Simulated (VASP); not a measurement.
Set up this calculation in VASP 6.6.1, as the native input.

```
Task                   : relaxation of cell and atoms
Functional             : PBEsol
Potentials or basis    : VASP PAW PBE potentials, release 64 (Te)
Cutoff                 : 600 eV
k mesh                 : 15 × 15 × 15
Occupations            : fermi-dirac, width 0.05 eV
Spin                   : no spin polarisation
Dipole correction      : no
Further INCAR settings : ALGO = Normal; EDIFF = 1e-06; IBRION = 2; EDIFFG = -0.02; NSW = 80; ISIF = 3
```

The structure of Te lies in POSCAR:

```
Te
1.0
    3.0600000000      0.0000000000      0.0000000000
    0.0000000000      3.0600000000      0.0000000000
    0.0000000000      0.0000000000      3.0600000000
Te
1
Direct
    0.0000000000      0.0000000000      0.0000000000
```

This isn't the form of Te at room conditions, which is trigonal, of chains.

One way to write it, as run:

INCAR

```
PREC     = Accurate       # precision mode
ENCUT    = 600            # plane-wave cutoff, eV
EDIFF    = 1E-6           # SCF threshold, eV
ISMEAR   = -1             # smearing method
SIGMA    = 0.05           # smearing width, eV
LREAL    = F              # projectors in reciprocal space
LASPH    = T              # aspherical terms in the spheres
NELM     = 100            # most SCF steps
ALGO     = Normal         # electronic algorithm
ISIF     = 3              # what is computed and relaxed
LWAVE    = F              # write WAVECAR
LCHARG   = F              # write CHGCAR
GGA      = PS             # functional
IBRION   = 2              # ionic algorithm
NSW      = 80             # ionic steps
EDIFFG   = -0.02          # ionic threshold
```

KPOINTS

```
regular mesh
0
Gamma
  15 15 15
```

Potentials or basis: VASP PAW PBE potentials, release 64 (Te).

The run is started by

```console
$ cat potpaw_PBE.64/Te/POTCAR > POTCAR
$ mpirun -np 1 vasp_std > vasp.out
```

It gave:

The relaxed volume is 31.25 Å³/atom and the relaxed cell is a = 3.150 Å, b = 3.150 Å, c = 3.150 Å, α = 90.00°, β = 90.00°, γ = 90.00°. The space group after relaxing (to 0.1 Å) is Pm-3m (No. 221), the energy gained by relaxing is 45.9 meV/atom and the ionic steps are 3. The pressure after relaxing is 0.0 GPa and the band gap on the k mesh is zero (bands 3 and 4 overlap by 5.76 eV).

Caveat: the PAW data sets were made with another functional, which shifts forces and pressure a little; spin-orbit coupling is left out, which moves the levels of the heavy elements.

Wall time 19 s on 1 thread of AMD EPYC 9R45 96-Core Processor (Zen 5), with other jobs on the host, peak memory 0.13 GiB.
